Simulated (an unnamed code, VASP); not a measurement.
## One calculation of Ta5W, two programs

```xyz
6
Lattice="4.9676 0.0000 0.0000 0.0000 5.0868 0.0000 0.0000 0.0000 18.8681" Properties=species:S:1:pos:R:3 pbc="T T T"
W     1.5845    3.8151    8.1509
Ta    3.3831    1.2717    8.1509
Ta    4.0304    3.8151    9.4340
Ta    0.9373    1.2717    9.4340
Ta    1.5845    3.8151   10.7172
Ta    3.3831    1.2717   10.7172
```

Alike in both runs: task single point; functional PBEsol; k mesh 8 × 7 × 1; occupations fermi-dirac, width 0.05 eV; no spin polarisation.

```csv
,VASP,unnamed code
version,VASP 6.6.1,unnamed code
potentials or method,"VASP PAW PBE potentials, release 64 (W_sv, Ta_pv)","PAW with the unnamed code's default frozen-core files, scalar-relativistic"
plane-wave cutoff (eV),520,420
valence electrons in the cell,69,79
```

```tsv
	VASP	unnamed code	unnamed code less VASP
rms of the force components (eV/Å)	0.588	0.593	+0.0057
```

VASP's potentials were made for PBE, not for PBEsol. Atom by atom the forces differ by 0.007 eV/Å (rms over components). With one functional, cell and mesh, what is left measures potentials, basis and numerics. VASP's potentials hold 69 valence electrons a cell and the unnamed code's 79, so a difference there can come from the potentials and not from the codes.

Spin-orbit coupling is off throughout.

Cost of the runs:

- unnamed code: 11 s of wall time on 2 threads of an Intel Xeon 6975P-C (Granite Rapids), started by `dft run input.yaml --threads 2 --pin off --max-ram 4096MiB --backend cpu --events-out ev --progress --plain --runs-dir out`.

Each run was timed once on a shared host, so it is rough. A time includes anything else that the run computed. The unnamed code was a development build.
